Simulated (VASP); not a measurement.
# Sn7O16 (a cell with a defect) in VASP: single point with PBEsol

Aim: the single point of Sn7O16 (a cell with a defect) with PBEsol.

All numbers are computed with VASP 6.6.1; they aren't measurements. Logs are shortened: lines on timing, memory, paths and dates and some standing lists are left out, and cuts for length are marked.

**1. The cell of the first run**

The cell holds a defect, 23 atoms: a = 6.744 Å, b = 6.744 Å, c = 8.001 Å, α = 114.92°, β = 114.92°, γ = 90.00°.

**2. Single point, PBEsol, collinear spin**

Contents of INCAR:

```
SYSTEM = Sn7O16
ALGO = Normal ; EDIFF = 1E-6
ENCUT = 520 ; GGA = PS
ISIF = 2 ; ISMEAR = 0
ISPIN = 2 ; KPAR = 4
LASPH = .TRUE. ; LCHARG = .FALSE.
LORBIT = 11 ; LREAL = Auto
LWAVE = .FALSE. ; MAGMOM = 0 0 0 0 0 0 0 0.333 0 0 0 0.333 0 0 0 0.333 0.333 0 0 0.333 0.333 0 0
NBANDS = 118 ; NELM = 150
PREC = Accurate ; SIGMA = 0.02
```

Contents of KPOINTS:

```
k-points
0
G
  3 3 3
  0 0 0
```

Contents of POSCAR:

```
Sn7O16
1.0
   -4.7684401835      4.7684401835      0.0000000000
   -4.7684401835     -4.7684401835      0.0000000000
    4.7684401835      0.0000000000      6.4247914100
Sn O
7 16
Direct
    0.8735078088      0.3736284266      0.7472865912
    0.1253334527      0.6253888485      0.2509332484
    0.3770572611      0.8771895411      0.7544707513
   -0.0019116751      0.9981880335     -0.0034213236
    0.2524948733      0.2526553791      0.5054116813
    0.5024200476      0.5026067859      0.0051434245
    0.7482363988      0.7483718816      0.4968083532
    0.9411713074      0.1235803200      0.2510023825
    0.1813187497      0.3708224533      0.7516709526
    0.4302350353      0.6167104558      0.2509016363
    0.6806247503      0.8696616225      0.7503619695
    0.3094177880      0.1271727373      0.2509664634
    0.5700391417      0.3807451649      0.7516374115
    0.8203937191      0.6340911353      0.2509214181
    0.0694244930      0.8806581830      0.7503915050
    0.5135541960      0.1942177533     -0.0137584011
    0.7743515633      0.4586174976      0.5152603546
    0.0018299162      0.6934314826      0.0006026341
    0.2525865979      0.9437841305      0.5012401944
    0.4726865670      0.7921287925     -0.0136561182
    0.7406154660      0.0565753837      0.5152971714
   -0.0015460577      0.3069962172      0.0005787693
    0.2483218361      0.5573501857      0.5012618011
```

Potentials or basis: VASP PAW PBE potentials, release 64 (Sn_d, O).

Started as:

```bash
$ cat potpaw_PBE.64/Sn_d/POTCAR potpaw_PBE.64/O/POTCAR > POTCAR
$ mpirun -np 4 vasp_std > vasp.out
```

OUTCAR:

```text
SYSTEM = Sn7O16
   EDIFF = 1E-6
   ENCUT = 520
   GGA = PS
   ISIF = 2
   ISMEAR = 0
   ISPIN = 2
   LASPH = .TRUE.
   LORBIT = 11
   LREAL = Auto
   NELM = 150
   PREC = Accurate

 ion  position               nearest neighbor table
   1  0.874  0.374  0.747-  17 2.02  21 2.02   9 2.06  13 2.06  18 2.08  22 2.08   2 3.24   5 3.71
                             5 3.71   4 3.73   4 3.73   7 3.74   7 3.74   6 3.76   6 3.76
   2  0.125  0.625  0.251-  10 2.06  14 2.06  23 2.07  18 2.07  19 2.07  22 2.07   3 3.24   1 3.24
                             6 3.72   7 3.72   6 3.72   7 3.72   4 3.75   4 3.75   5 3.75   5 3.75
   3  0.377  0.877  0.754-  20 2.02  16 2.02  15 2.06  11 2.06  23 2.08  19 2.08   2 3.24   4 3.71
                             4 3.71   5 3.73   5 3.73   6 3.74   6 3.74   7 3.76   7 3.76
   4  0.998  0.998  0.997-  12 2.05   8 2.05  11 2.05  15 2.05  18 2.07  22 2.07   7 3.21   5 3.27
                             3 3.71   3 3.71   1 3.73   1 3.73   2 3.75   2 3.75
   5  0.252  0.253  0.505-   8 2.05  12 2.05   9 2.05  13 2.05  23 2.07  19 2.07   6 3.21   4 3.27
                             1 3.71   1 3.71   3 3.73   3 3.73   2 3.75   2 3.75
   6  0.502  0.503  0.005-  20 2.02  16 2.02  10 2.06  14 2.06   9 2.09  13 2.09   7 3.16   5 3.21
                             2 3.72   2 3.72   3 3.74   3 3.74   1 3.76   1 3.76
   7  0.748  0.748  0.497-  21 2.02  17 2.02  10 2.06  14 2.06  11 2.09  15 2.09   6 3.16   4 3.21
                             2 3.72   2 3.72   1 3.74   1 3.74   3 3.76   3 3.76
   8  0.941  0.124  0.251-   5 2.05   4 2.05
   9  0.181  0.371  0.752-   5 2.05   1 2.06   6 2.09
  10  0.430  0.617  0.251-   6 2.06   7 2.06   2 2.06
  11  0.681  0.870  0.750-   4 2.05   3 2.06   7 2.09
  12  0.309  0.127  0.251-   4 2.05   5 2.05
  13  0.570  0.381  0.752-   5 2.05   1 2.06   6 2.09
  14  0.820  0.634  0.251-   6 2.06   7 2.06   2 2.06
  15  0.069  0.881  0.750-   4 2.05   3 2.06   7 2.09
  16  0.514  0.194  0.986-   3 2.02   6 2.02
  17  0.774  0.459  0.515-   1 2.02   7 2.02
  18  0.002  0.693  0.001-   4 2.07   2 2.07   1 2.08
  19  0.253  0.944  0.501-   5 2.07   2 2.07   3 2.08
  20  0.473  0.792  0.986-   3 2.02   6 2.02
  21  0.741  0.057  0.515-   1 2.02   7 2.02
  22  0.998  0.307  0.001-   4 2.07   2 2.07   1 2.08
  23  0.248  0.557  0.501-   5 2.07   2 2.07   3 2.08

  LATTYP: Found a body centered tetragonal cell.
 ALAT       =     6.7435927789
 C/A-ratio  =     1.9054505872

  Lattice vectors:

 A1 = (   0.0000000000,   4.7684401835,  -6.4247914100)
 A2 = (   0.0000000000,  -4.7684401835,  -6.4247914100)
 A3 = (  -4.7684401835,   0.0000000000,   6.4247914100)

Analysis of symmetry for initial positions (statically):
=====================================================================
 Subroutine PRICEL returns:
 Original cell was already a primitive cell.

 Routine SETGRP: Setting up the symmetry group for a
 body centered tetragonal supercell.

 Subroutine GETGRP returns: Found  1 space group operations
 (whereof  1 operations were pure point group operations)
 out of a pool of 16 trial point group operations.

The static configuration has the point symmetry C_1 .

Analysis of symmetry for dynamics (positions and initial velocities):
=====================================================================
 Subroutine PRICEL returns:
 Original cell was already a primitive cell.

 Routine SETGRP: Setting up the symmetry group for a
 body centered tetragonal supercell.

 Subroutine GETGRP returns: Found  1 space group operations
 (whereof  1 operations were pure point group operations)
 out of a pool of 16 trial point group operations.

The dynamic configuration has the point symmetry C_1 .

Analysis of structural, dynamic, and magnetic symmetry:
=====================================================================
 Subroutine PRICEL returns:
 Original cell was already a primitive cell.

 Routine SETGRP: Setting up the symmetry group for a
 body centered tetragonal supercell.

 Subroutine GETGRP returns: Found  1 space group operations
 (whereof  1 operations were pure point group operations)
 out of a pool of 16 trial point group operations.

The overall configuration has the point symmetry C_1 .

 Subroutine INISYM returns: Found  1 space group operations
 (whereof  1 operations are pure point group operations),
 and found     1 'primitive' translations

----------------------------------------------------------------------------------------

[... 114 lines left out ...]
   PREC   = accura    normal or accurate (medium, high low for compatibility)
   ISTART =      0    job   : 0-new  1-cont  2-samecut
   ICHARG =      2    charge: 1-file 2-atom 10-const
   ISPIN  =      2    spin polarized calculation?
   LNONCOLLINEAR =      F non collinear calculations
   LSORBIT =      F    spin-orbit coupling
   LASPH  =      T    aspherical Exc in radial PAW
   ENCUT  =  520.0 eV  38.22 Ry    6.18 a.u.  12.54 12.54 14.88*2*pi/ulx,y,z
   NELM   =    150;   NELMIN=  2; NELMDL= -5     # of ELM steps
   EDIFF  = 0.1E-05   stopping-criterion for ELM
   LREAL  =      T    real-space projection
   EDIFFG = 0.1E-04   stopping-criterion for IOM
   NSW    =      0    number of steps for IOM
   IBRION =     -1    ionic relax: 0-MD 1-quasi-New 2-CG
   NFREE  =      0    steps in history (QN), initial steepest desc. (CG)
   ISIF   =      2    stress and relaxation
   ISYM   =      2    0-nonsym 1-usesym 2-fastsym
   POTIM  = 0.5000    time-step for ionic-motion
   TEBEG  =    0.0;   TEEND  =   0.0 temperature during run
   PSTRESS=    0.0 pullay stress
   NELECT =     194.0000    total number of electrons
   NUPDOWN=      -1.0000    fix difference up-down
   EMIN   =  10.00;   EMAX   =-10.00  energy-range for DOS
   EFERMI =   0.00;   METHOD = LEGACY
   ISMEAR =     0;   SIGMA  =   0.02  broadening in eV -4-tet -1-fermi 0-gaus
   EFERMI_NEDOS =   21; number of points for ismear=-14 and -15
   IALGO  =     38    algorithm
   IMIX   =      4    mixing-type and parameters
     AMIX     =   0.40;   BMIX     =  1.00
     AMIX_MAG =   1.60;   BMIX_MAG =  1.00
  volume/ion in A,a.u.               =      12.70        85.73
  Fermi-wavevector in a.u.,A,eV,Ry     =   1.428219  2.698943 27.753297  2.039810
  Thomas-Fermi vector in A             =   2.548304
   LORBIT       =     11    0 simple, 1 ext, 2 COOP (PROOUT), +10 PAW based schemes
   GGA     = PS    functional components
   LHFCALC =     F    Hartree Fock is set to
   AEXX    =    0.0000 exact exchange contribution
   IVDW    =     0    specifies the selected vdW correction
   LEPSILON=     F    determine dielectric tensor
   LRPA    =     F    only Hartree local field effects (RPA)
 spin polarized calculation
 Gauss-broadening in eV      SIGMA  =   0.02
  energy-cutoff  :      520.00
  volume of cell :      292.17
 maximum number of plane-waves:      7882
 NGX is ok and might be reduce to    50

 number of electron     194.0000011 magnetization       3.9978505

 Free energy of the ion-electron system (eV)
  ---------------------------------------------------
  ext. energy  EPLUGINS =         0.00000000
  ---------------------------------------------------
  free energy    TOTEN  =      -142.04201116 eV

  energy without entropy =     -142.03909115  energy(sigma->0) =     -142.04055115

 E-fermi :   4.2268     XC(G=0): -10.9760

 val. band max:        4.2199891159   @ k =   0.3333   0.3333  -0.3333
 cond. band min:       4.2343502265   @ k =   0.3333   0.0000   0.3333
 fundamental gap:      0.0143611106
 Fermi energy:         4.2268322940

 spin component 1

 k-point     1 :       0.0000    0.0000    0.0000
  band No.  band energies     occupation
      1     -16.4817      1.00000
      2     -16.3316      1.00000
      3     -16.1376      1.00000
      4     -16.0683      1.00000
      5     -16.0459      1.00000
      6     -15.9789      1.00000
[... 1557 lines left out ...]
    108      12.0188      0.00000
    109      12.7014      0.00000
 Fermi energy:         4.2268322940

 spin component 2

 k-point     1 :       0.0000    0.0000    0.0000
  band No.  band energies     occupation
      1     -16.4330      1.00000
      2     -16.2571      1.00000
      3     -16.1154      1.00000
      4     -16.0134      1.00000
      5     -16.0001      1.00000
      6     -15.9512      1.00000
[... 1557 lines left out ...]
    108      12.0941      0.00000
    109      12.7575      0.00000
 [bands above 109 left out]

------------------------ aborting loop because EDIFF is reached ----------------------------------------

  FORCE on cell =-STRESS in cart. coord.  units (eV):
  Direction    XX          YY          ZZ          XY          YZ          ZX
  --------------------------------------------------------------------------------------
  -------------------------------------------------------------------------------------
  Total        3.6004628      3.4772635      5.5699915     -0.6614907      0.0009280      0.0018475
  in kB       19.7436391     19.0680589     30.5438243     -3.6273765      0.0050889      0.0101313
  external PRESSURE =      23.1185074 kB  Pullay stress =       0.0000000 kB

 VOLUME and BASIS-vectors are now :
 -----------------------------------------------------------------------------
  energy-cutoff  :      520.00
  volume of cell :      292.17
      direct lattice vectors                 reciprocal lattice vectors
    -4.768440184  4.768440184  0.000000000    -0.104856091  0.104856091  0.077823538
    -4.768440184 -4.768440184  0.000000000    -0.104856091 -0.104856091  0.077823538
     4.768440184  0.000000000  6.424791410     0.000000000  0.000000000  0.155647076

 POSITION                                       TOTAL-FORCE (eV/Angst)
 -----------------------------------------------------------------------------------
     -2.38350      2.38364      4.80116         0.007736     -0.000232      0.011183
     -2.38321     -2.38448      1.61219         0.003703      0.005611     -0.004595
     -2.38315     -2.38485      4.84732        -0.003726     -0.003435     -0.021130
     -4.76700     -0.00048      6.40281        -0.000868     -0.009629     -0.004898
      0.00125     -0.00077      3.24716         0.001686     -0.004091     -0.005398
     -4.76788     -0.00089      0.03305         0.002370      0.001191      0.022460
[... 15 lines left out ...]
     -6.22220      3.29717      0.00372         0.004830      0.007556     -0.008022
     -1.45156     -1.47358      3.22050         0.001511      0.010117      0.009894
 -----------------------------------------------------------------------------------
    total drift:                                0.012384     -0.000778     -0.013056

  FREE ENERGIE OF THE ION-ELECTRON SYSTEM (eV)
  ---------------------------------------------------
  free  energy   TOTEN  =      -142.0420111556 eV

  energy  without entropy=     -142.0390911518  energy(sigma->0) =     -142.04055115

 total charge

# of ion       s       p       d       tot
------------------------------------------
    1        0.887   1.112  10.392  12.390
    2        0.883   1.088  10.372  12.343
    3        0.887   1.112  10.392  12.390
    4        0.893   1.109  10.379  12.380
    5        0.893   1.109  10.379  12.381
    6        0.892   1.114  10.385  12.391
[... 15 lines left out ...]
   22        1.558   3.471   0.000   5.029
   23        1.558   3.471   0.000   5.029
--------------------------------------------------
tot         31.313  62.340  72.682 166.336

 magnetization (x)

# of ion       s       p       d       tot
------------------------------------------
    1       -0.009  -0.011   0.000  -0.020
    2       -0.002  -0.002   0.000  -0.004
    3       -0.009  -0.012   0.000  -0.021
    4       -0.013  -0.016   0.006  -0.023
    5       -0.013  -0.016   0.006  -0.023
    6       -0.009  -0.010   0.005  -0.014
[... 15 lines left out ...]
   22       -0.001   0.037   0.000   0.036
   23       -0.001   0.036   0.000   0.035
--------------------------------------------------
tot         -0.026   3.300   0.023   3.297
```

Run time: 11 min. Hardware: 4 MPI ranks of Intel Xeon Platinum 8559C (Emerald Rapids), shared host; peak memory 0.9 GiB.

What came out:

| Item | Value |
| --- | --- |
| Free energy | -142.0420 eV |
| Pressure | 2.3 GPa |
| Largest force | 0.063 eV/Å |
| Band gap on the k mesh | zero (filled and empty bands overlap) |
| Net moment | 4.00 μB per cell |
| Site moments | Sn -0.02, -0.00, -0.01 (each value once); O +0.56, +0.11, +0.03, +0.42, +0.41, +0.04 (each value once) μB |
| Valence electrons inside the program's atomic spheres | Sn 12.39, 12.34, 12.38 (each value once); O 4.86, 5.02, 5.04, 4.91, 5.03 (each value once) |

Forces on the atoms (eV/Å):
```
Sn   0.008  0.000  0.011
Sn   0.004  0.006 -0.005
Sn  -0.004 -0.003 -0.021
Sn  -0.001 -0.010 -0.005
Sn   0.002 -0.004 -0.005
Sn   0.002  0.001  0.022
Sn  -0.001  0.010 -0.017
O    0.049 -0.037  0.002
O    0.011  0.006  0.011
O    0.022 -0.009 -0.001
O    0.016  0.006 -0.008
O   -0.052  0.035  0.008
O   -0.014 -0.007  0.010
O   -0.021  0.010  0.000
O   -0.018 -0.005 -0.007
O    0.012  0.016  0.022
O    0.005  0.012 -0.024
O   -0.008 -0.008 -0.009
O   -0.003 -0.009  0.014
O   -0.008 -0.016  0.022
O   -0.008 -0.012 -0.024
O    0.005  0.008 -0.008
O    0.002  0.010  0.010
```

Caveat: the PAW data sets were made with another functional, which shifts forces and pressure a little; spin-orbit coupling is left out, which moves the levels of the heavy elements.
